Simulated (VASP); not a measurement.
A run of VASP 6.6.1 is set up as follows.

INCAR

```
  ALGO = Normal
  EDIFF = 1E-6
  ENCUT = 500
  GGA = CA
  GGA_COMPAT = F
  ISIF = 2
  ISMEAR = 0
  LASPH = T
  LCHARG = F
  LREAL = F
  LWAVE = F
  NBANDS = 16
  NELM = 120
  PREC = Accurate
  SIGMA = 0.03
```

KPOINTS

```
k-points
0
Gamma
  12 12 6
```

POSCAR

```
Si
1.0
    3.8019755419      0.0000000000      0.0000000000
   -1.9009877710      3.2926074038      0.0000000000
    0.0000000000      0.0000000000      6.2891200223
Si
4
Direct
    0.2938801600      0.6666666667      0.1107347162
    0.6666666667      0.3333333333      0.5630332891
    0.3333333333      0.6666666667      0.4369667109
    0.6666666667      0.3333333333      0.9369667109
```

Potentials or basis: VASP PAW LDA potentials, release 64 (Si).

Run with:

```bash
$ cat potpaw_LDA.64/Si/POTCAR > POTCAR
$ mpirun -np 1 vasp_std > vasp.out
```

(1) What does it give for the pressure?

(2) What does it give for the largest force?

(3) Predict the band gap on the k mesh.

Answers

(1) 2.5 GPa.

(2) 6.173 eV/Å.

(3) zero (bands 8 and 9 overlap by 0.80 eV).

Caveat: the cell differs from its parent crystal (atom 1 (Si) moved by (-0.150, +0.300) A along x and z); the stress differs along the axes, from -3 to 13 GPa; semilocal functionals underestimate gaps, and a narrow one can read as zero; forces of over 1 eV/Å act on the atoms, so gaps and moduli don't describe the material at rest.

The LDA single point behind this (4 atoms in its input) needed 7 min on one MPI rank of virtual AMD Turin. The host was shared with other jobs.
